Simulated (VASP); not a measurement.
Here is a VASP 6.6.1 calculation.

File INCAR:

```
PREC = Accurate
ENCUT = 600
EDIFF = 1E-7
ISMEAR = 1
SIGMA = 0.05
LREAL = F
LASPH = T
NELM = 200
ALGO = Normal
ISIF = 3
LWAVE = F
LCHARG = F
ISPIN = 2
MAGMOM = 2.5 2.5 0 0
LORBIT = 11
LMAXMIX = 4
GGA = PS
IVDW = 12
IBRION = 2
NSW = 60
EDIFFG = -0.05
GGA_COMPAT = F
NELMIN = 4
```

The input KPOINTS:

```
regular mesh
0
Gamma
  9 9 5
```

POSCAR

```
CoO
1.0
    3.1976457400      0.0000000000      0.0000000000
   -1.5988228700      2.7692424500      0.0000000000
    0.0000000000      0.0000000000      5.2287097100
Co O
2 2
Direct
    0.0000000000      0.0000000000      0.0034741400
    0.3333333333      0.6666666667      0.5033624100
    0.0000000000      0.0000000000      0.3716088500
    0.3333333333      0.6666666667      0.8715556000
```

Potentials or basis: VASP PAW PBE potentials, release 64 (Co, O).

Launch:

```bash
$ cat potpaw_PBE.64/Co/POTCAR potpaw_PBE.64/O/POTCAR > POTCAR
$ mpirun -np 1 vasp_std > vasp.out
```

What does it give for the dispersion energy per atom?

-0.205 eV.

What does it give for the relaxed volume?

10.15 Å³/atom.

Forces on the atoms (eV/Å):
```
Co   0.000  0.000  0.012
Co   0.000  0.000  0.009
O    0.000  0.000 -0.009
O    0.000  0.000 -0.012
```

Caveat: the PAW data sets were made with another functional, which shifts forces and pressure a little.

The PBEsol+D3(BJ) cell relaxation behind this (4 atoms in its input) took 61 min of wall time on one MPI rank of virtual AMD Turin. The host was shared with other jobs, which can slow a run.
